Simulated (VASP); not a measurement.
# Cr (Im-3m) in VASP: notebook

Cr is run at these levels: PBEsol; tasks: single point, relaxation of cell and atoms.

Everything below comes from runs of VASP 6.6.1. Logs are shortened: lines on timing, memory, paths and dates and some standing lists are left out, and cuts for length are marked.

**1. The cell of the first run**

It takes space group Im-3m (No. 229, cubic). Conventional cell: a = 2.626 Å, b = 2.626 Å, c = 2.626 Å, α = 90.00°, β = 90.00°, γ = 90.00°. Cr (site symmetry m-3m) has 14 Cr at 2.27 to 2.63 Å within 3.0 Å.

**2. Single point, PBEsol**

File INCAR:

```
SYSTEM = Cr
  PREC = Accurate
  ENCUT = 520
  EDIFF = 1E-6
  ISMEAR = 0
  SIGMA = 0.1
  LREAL = .False.
  LASPH = .True.
  NELM = 60
  ALGO = Normal
  ISIF = 2
  LWAVE = .False.
  LCHARG = .False.
  GGA = PS
  NBANDS = 12
```

File KPOINTS:

```
Automatic mesh
0
Gamma
  22 22 22
  0 0 0
```

File POSCAR:

```
Cr
1.0
   -1.3127577656      1.3127577656      1.3127577656
    1.3127577656     -1.3127577656      1.3127577656
    1.3127577656      1.3127577656     -1.3127577656
Cr
1
Direct
    0.0000000000      0.0000000000      0.0000000000
```

Potentials or basis: VASP PAW PBE potentials, release 64 (Cr_pv).

Run with:

```bash
$ cat potpaw_PBE.64/Cr_pv/POTCAR > POTCAR
$ mpirun -np 1 vasp_std > vasp.out
```

OUTCAR:

```text
SYSTEM = Cr
   PREC = Accurate
   ENCUT = 520
   EDIFF = 1E-6
   ISMEAR = 0
   LREAL = .False.
   LASPH = .True.
   NELM = 60
   ISIF = 2
   GGA = PS

 ion  position               nearest neighbor table
   1  0.000  0.000  0.000-

  LATTYP: Found a body centered cubic cell.
 ALAT       =     2.6255155312

  Lattice vectors:

 A1 = (  -1.3127577656,   1.3127577656,   1.3127577656)
 A2 = (   1.3127577656,  -1.3127577656,   1.3127577656)
 A3 = (   1.3127577656,   1.3127577656,  -1.3127577656)

Analysis of symmetry for initial positions (statically):
=====================================================================
 Subroutine PRICEL returns:
 Original cell was already a primitive cell.

 Routine SETGRP: Setting up the symmetry group for a
 body centered cubic supercell.

 Subroutine GETGRP returns: Found 48 space group operations
 (whereof 48 operations were pure point group operations)
 out of a pool of 48 trial point group operations.

The static configuration has the point symmetry O_h .

Analysis of symmetry for dynamics (positions and initial velocities):
=====================================================================
 Subroutine PRICEL returns:
 Original cell was already a primitive cell.

 Routine SETGRP: Setting up the symmetry group for a
 body centered cubic supercell.

 Subroutine GETGRP returns: Found 48 space group operations
 (whereof 48 operations were pure point group operations)
 out of a pool of 48 trial point group operations.

The dynamic configuration has the point symmetry O_h .

 Subroutine INISYM returns: Found 48 space group operations
 (whereof 48 operations are pure point group operations),
 and found     1 'primitive' translations

----------------------------------------------------------------------------------------

                                     Primitive cell

  volume of cell :       9.0493

  direct lattice vectors                    reciprocal lattice vectors
    -1.312757766  1.312757766  1.312757766     0.000000000  0.380877579  0.380877579
     1.312757766 -1.312757766  1.312757766     0.380877579  0.000000000  0.380877579
     1.312757766  1.312757766 -1.312757766     0.380877579  0.380877579  0.000000000

  length of vectors
     2.273763148  2.273763148  2.273763148     0.538642238  0.538642238  0.538642238

  position of ions in fractional coordinates (direct lattice)
     0.000000000  0.000000000  0.000000000

  ion indices of the primitive-cell ions
   primitive index   ion index
                 1           1

----------------------------------------------------------------------------------------

 KPOINTS: Automatic mesh

Automatic generation of k-mesh.
 Grid dimensions read from file:
 generate k-points for:   22   22   22

 Generating k-lattice:

  Cartesian coordinates                     Fractional coordinates (reciprocal lattice)
     0.000000000  0.017312617  0.017312617     0.045454545  0.000000000  0.000000000
     0.017312617  0.000000000  0.017312617     0.000000000  0.045454545  0.000000000
     0.017312617  0.017312617  0.000000000     0.000000000  0.000000000  0.045454545

  Length of vectors
     0.024483738  0.024483738  0.024483738

  Shift w.r.t. Gamma in fractional coordinates (k-lattice)
     0.000000000  0.000000000  0.000000000

 Subroutine IBZKPT returns following result:
 ===========================================

 Found    328 irreducible k-points:

 Following reciprocal coordinates:
            Coordinates               Weight
  0.000000  0.000000  0.000000      1.000000
  0.045455  0.000000  0.000000     12.000000
  0.090909  0.000000  0.000000     12.000000
  0.136364  0.000000  0.000000     12.000000
  0.181818  0.000000  0.000000     12.000000
  0.227273  0.000000  0.000000     12.000000
[... 16 lines left out ...]
  0.090909  0.090909  0.000000     24.000000
  0.136364  0.090909  0.000000     48.000000
 [... further k-points ...]
   k-points           NKPTS =    328   k-points in BZ     NKDIM =    328   number of bands    NBANDS=     12
   number of dos      NEDOS =    301   number of ions     NIONS =      1
   total plane-waves  NPLWV =   5832
   dimension x,y,z NGX =    18 NGY =   18 NGZ =   18
   dimension x,y,z NGXF=    36 NGYF=   36 NGZF=   36
   ions per type =               1
   NGX,Y,Z   is equivalent  to a cutoff of  13.16, 13.16, 13.16 a.u.
   NGXF,Y,Z  is equivalent  to a cutoff of  26.32, 26.32, 26.32 a.u.
 SYSTEM =  Cr
   PREC   = accura    normal or accurate (medium, high low for compatibility)
   ISTART =      0    job   : 0-new  1-cont  2-samecut
   ICHARG =      2    charge: 1-file 2-atom 10-const
   ISPIN  =      1    spin polarized calculation?
   LNONCOLLINEAR =      F non collinear calculations
   LSORBIT =      F    spin-orbit coupling
   LASPH  =      T    aspherical Exc in radial PAW
   ENCUT  =  520.0 eV  38.22 Ry    6.18 a.u.   4.23  4.23  4.23*2*pi/ulx,y,z
   NELM   =     60;   NELMIN=  2; NELMDL= -5     # of ELM steps
   EDIFF  = 0.1E-05   stopping-criterion for ELM
   LREAL  =      F    real-space projection
   EDIFFG = 0.1E-04   stopping-criterion for IOM
   NSW    =      0    number of steps for IOM
   IBRION =     -1    ionic relax: 0-MD 1-quasi-New 2-CG
   NFREE  =      0    steps in history (QN), initial steepest desc. (CG)
   ISIF   =      2    stress and relaxation
   ISYM   =      2    0-nonsym 1-usesym 2-fastsym
   POTIM  = 0.5000    time-step for ionic-motion
   TEBEG  =    0.0;   TEEND  =   0.0 temperature during run
   PSTRESS=    0.0 pullay stress
   NELECT =      12.0000    total number of electrons
   NUPDOWN=      -1.0000    fix difference up-down
   EMIN   =  10.00;   EMAX   =-10.00  energy-range for DOS
   EFERMI =   0.00;   METHOD = LEGACY
   ISMEAR =     0;   SIGMA  =   0.10  broadening in eV -4-tet -1-fermi 0-gaus
   EFERMI_NEDOS =   21; number of points for ismear=-14 and -15
   IALGO  =     38    algorithm
   IMIX   =      4    mixing-type and parameters
     AMIX     =   0.40;   BMIX     =  1.00
     AMIX_MAG =   1.60;   BMIX_MAG =  1.00
  volume/ion in A,a.u.               =       9.05        61.07
  Fermi-wavevector in a.u.,A,eV,Ry     =   1.798584  3.398830 44.013532  3.234903
  Thomas-Fermi vector in A             =   2.859692
   LORBIT       =      0    0 simple, 1 ext, 2 COOP (PROOUT), +10 PAW based schemes
   GGA     = PS    functional components
   LHFCALC =     F    Hartree Fock is set to
   AEXX    =    0.0000 exact exchange contribution
   IVDW    =     0    specifies the selected vdW correction
   LEPSILON=     F    determine dielectric tensor
   LRPA    =     F    only Hartree local field effects (RPA)
 non-spin polarized calculation
 Gauss-broadening in eV      SIGMA  =   0.10
  energy-cutoff  :      520.00
  volume of cell :        9.05
 maximum number of plane-waves:       253
 NGX is ok and might be reduce to    18
   NGX =  9   NGY =  9   NGZ =  9

 number of electron      12.0000003 magnetization

 Free energy of the ion-electron system (eV)
  ---------------------------------------------------
  ext. energy  EPLUGINS =         0.00000000
  ---------------------------------------------------
  free energy    TOTEN  =        -9.75173938 eV

  energy without entropy =       -9.74785712  energy(sigma->0) =       -9.74979825

 E-fermi :  14.7439     XC(G=0): -15.3280

 val. band max:       14.7408028253   @ k =   0.4091   0.0909   0.0909
 cond. band min:      14.7449555753   @ k =   0.3636   0.0909   0.0455
 fundamental gap:      0.0041527500
 Fermi energy:        14.7438729232

 k-point     1 :       0.0000    0.0000    0.0000
  band No.  band energies     occupation
      1     -27.4446      2.00000
      2     -27.4446      2.00000
      3     -27.4446      2.00000
      4       6.0935      2.00000
      5      13.4132      2.00000
      6      13.4132      2.00000
      7      13.4132      2.00000
      8      16.1970      0.00000
      9      16.1970      0.00000
     10      22.0080      0.00000
     11      38.8359      0.00000
     12      38.8359      0.00000

 k-point     2 :       0.0455    0.0000    0.0000
  band No.  band energies     occupation
      1     -27.4874      2.00000
      2     -27.4569      2.00000
      3     -27.4451      2.00000
      4       6.2089      2.00000
      5      13.3613      2.00000
      6      13.4052      2.00000
      7      13.5001      2.00000
      8      16.1338      0.00000
      9      16.2001      0.00000
     10      22.0080      0.00000
     11      38.7392      0.00000
     12      38.8475      0.00000

 k-point     3 :       0.0909    0.0000    0.0000
  band No.  band energies     occupation
      1     -27.6113      2.00000
      2     -27.4925      2.00000
      3     -27.4466      2.00000
      4       6.5452      2.00000
      5      13.2121      2.00000
      6      13.3712      2.00000
      7      13.7571      2.00000
      8      15.9754      0.00000
      9      16.2110      0.00000
     10      22.0079      0.00000
     11      38.4208      0.00000
     12      38.8332      0.00000

 k-point     4 :       0.1364    0.0000    0.0000
  band No.  band energies     occupation
      1     -27.8040      2.00000
      2     -27.5484      2.00000
      3     -27.4489      2.00000
      4       7.0706      2.00000
      5      12.9835      2.00000
      6      13.2901      2.00000
      7      14.1726      2.00000
      8      15.8019      0.00000
      9      16.2333      0.00000
     10      22.0080      0.00000
     11      37.8162      0.00000
     12      38.6591      0.00000

 k-point     5 :       0.1818    0.0000    0.0000
  band No.  band energies     occupation
      1     -28.0472      2.00000
      2     -27.6196      2.00000
      3     -27.4518      2.00000
      4       7.7228      2.00000
      5      12.7006      2.00000
      6      13.1663      2.00000
      7      14.7271      1.18788
      8      15.7013      0.00000
      9      16.2714      0.00000
     10      22.0080      0.00000
     11      36.8756      0.00000
     12      38.1901      0.00000
[... 228 lines left out ...]
      1     -29.3051      2.00000
      2     -28.0147      2.00000
      3     -27.4851      2.00000
      4       9.0159      2.00000
      5      11.3296      2.00000
      6      15.5362      0.00000
      7      16.2973      0.00000
      8      16.9552      0.00000
      9      18.6848      0.00000
     10      22.0078      0.00000
     11      28.8471      0.00000
     12      33.8443      0.00000

 k-point    22 :       0.4545    0.0455    0.0000
  band No.  band energies     occupation
      1     -29.3764      2.00000
      2     -28.0383      2.00000
      3     -27.4862      2.00000
      4       8.9389      2.00000
      5      11.2550      2.00000
      6      15.9577      0.00000
      7      16.2875      0.00000
      8      17.1596      0.00000
      9      19.0081      0.00000
     10      22.0078      0.00000
     11      28.1072      0.00000
     12      33.5760      0.00000

 k-point    23 :       0.0909    0.0909    0.0000
  band No.  band energies     occupation
      1     -27.9095      2.00000
      2     -27.5476      2.00000
      3     -27.4857      2.00000
      4       7.3737      2.00000
      5      12.9568      2.00000
      6      13.0726      2.00000
      7      14.4862      1.99973
      8      15.6581      0.00000
      9      16.3129      0.00000
     10      22.0079      0.00000
     11      37.5034      0.00000
     12      38.6230      0.00000

 k-point    24 :       0.1364    0.0909    0.0000
  band No.  band energies     occupation
      1     -28.1313      2.00000
      2     -27.6156      2.00000
      3     -27.4989      2.00000
      4       8.0092      2.00000
      5      12.7042      2.00000
      6      12.8886      2.00000
      7      15.0799      0.00000
      8      15.5381      0.00000
      9      16.4026      0.00000
     10      22.0080      0.00000
     11      36.7038      0.00000
     12      37.9671      0.00000

 [... further k-points ...]

------------------------ aborting loop because EDIFF is reached ----------------------------------------

  FORCE on cell =-STRESS in cart. coord.  units (eV):
  Direction    XX          YY          ZZ          XY          YZ          ZX
  --------------------------------------------------------------------------------------
  -------------------------------------------------------------------------------------
  Total        5.0944834      5.0944834      5.0944834     -0.0000000      0.0000000      0.0000000
  in kB      901.9800906    901.9800906    901.9800906     -0.0000000      0.0000000      0.0000000
  external PRESSURE =     901.9800906 kB  Pullay stress =       0.0000000 kB

 VOLUME and BASIS-vectors are now :
 -----------------------------------------------------------------------------
  energy-cutoff  :      520.00
  volume of cell :        9.05
      direct lattice vectors                 reciprocal lattice vectors
    -1.312757766  1.312757766  1.312757766     0.000000000  0.380877579  0.380877579
     1.312757766 -1.312757766  1.312757766     0.380877579  0.000000000  0.380877579
     1.312757766  1.312757766 -1.312757766     0.380877579  0.380877579  0.000000000

 POSITION                                       TOTAL-FORCE (eV/Angst)
 -----------------------------------------------------------------------------------
      0.00000      0.00000      0.00000         0.000000      0.000000      0.000000
 -----------------------------------------------------------------------------------
    total drift:                                0.000000      0.000000      0.000000

  FREE ENERGIE OF THE ION-ELECTRON SYSTEM (eV)
  ---------------------------------------------------
  free  energy   TOTEN  =        -9.7517393779 eV

  energy  without entropy=       -9.7478571170  energy(sigma->0) =       -9.74979825
```

Run time: 49 s. Hardware: 1 thread of Intel Xeon 8259CL, shared host; peak memory 0.15 GiB.

Results:

```yaml
Free_energy: -9.7517 eV
Pressure: 90.2 GPa
Band_gap_on_the_k_mesh: zero (bands 6 and 7 overlap by 4.75 eV)
```

Levels at points of the mesh, in eV from the Fermi level:
```tsv
k point	band 3	band 4	band 5	band 6	band 7	band 8	band 9	band 10
(0.00, 0.00, 0.00)	-42.19	-8.65	-1.33	-1.33	-1.33	1.45	1.45	7.26
(0.50, 0.00, 0.00)	-42.21	-5.89	-3.52	1.55	2.00	2.00	4.00	7.26
(0.50, 0.50, 0.50)	-43.48	-6.18	-6.18	3.42	3.42	3.42	7.26	13.09
```

Caveat: the cell stands under pressure; an empty level that is flat over the whole mesh can mark a ghost state of the potentials, or a narrow d or f band; the PAW data sets were made with another functional, which shifts forces and pressure a little; the run has no spin polarisation. Spin polarisation is off, so any magnetic state and its effect on volume and gap are missing.

**3. Single point, PBEsol**

This run uses another cell than the first one, of 9.75 Å³/atom.

File INCAR:

```
  ALGO = Normal
  EDIFF = 1E-6
  ENCUT = 520
  GGA = PS
  ISIF = 2
  ISMEAR = 0
  LASPH = True
  LCHARG = True
  LELF = True
  LREAL = False
  LVHAR = True
  LWAVE = False
  NBANDS = 12
  NELM = 80
  PREC = Accurate
  SIGMA = 0.1
```

File KPOINTS:

```
k-points
0
Gamma
  22 22 22
```

File POSCAR:

```
Cr
1.0
   -1.3456675698      1.3456675698      1.3456675698
    1.3456675698     -1.3456675698      1.3456675698
    1.3456675698      1.3456675698     -1.3456675698
Cr
1
Direct
    0.0000000000      0.0000000000      0.0000000000
```

Potentials or basis: VASP PAW PBE potentials, release 64 (Cr_pv).

Run with:

```bash
$ cat potpaw_PBE.64/Cr_pv/POTCAR > POTCAR
$ mpirun -np 1 vasp_std > vasp.out
```

Wall time 46 s (1 thread of Intel Xeon 8259CL, shared host); peak memory 0.15 GiB.

The run converged. Its results:

```yaml
Free_energy: -10.0516 eV
Pressure: 49.6 GPa
Band_gap_on_the_k_mesh: zero (bands 6 and 7 overlap by 4.28 eV)
```

Levels at points of the mesh, in eV from the Fermi level:
| k point | band 2 | band 3 | band 4 | band 5 | band 6 | band 7 | band 8 | band 9 | band 10 | band 11 |
| --- | --- | --- | --- | --- | --- | --- | --- | --- | --- | --- |
| (0.00, 0.00, 0.00) | -42.32 | -42.32 | -8.45 | -1.18 | -1.18 | -1.18 | 1.35 | 1.35 | 7.20 | 23.56 |
| (0.50, 0.00, 0.00) | -42.80 | -42.34 | -5.41 | -3.15 | 1.41 | 1.66 | 1.82 | 3.62 | 7.20 | 12.16 |
| (0.50, 0.50, 0.50) | -43.37 | -43.37 | -5.55 | -5.55 | 3.11 | 3.11 | 3.11 | 7.20 | 12.25 | 12.25 |

Caveat: the cell stands under pressure; an empty level that is flat over the whole mesh can mark a ghost state of the potentials, or a narrow d or f band; the PAW data sets were made with another functional, which shifts forces and pressure a little; the run has no spin polarisation. Spin polarisation is off, so any magnetic state and its effect on volume and gap are missing.

(Continued in part 2 of 2.)
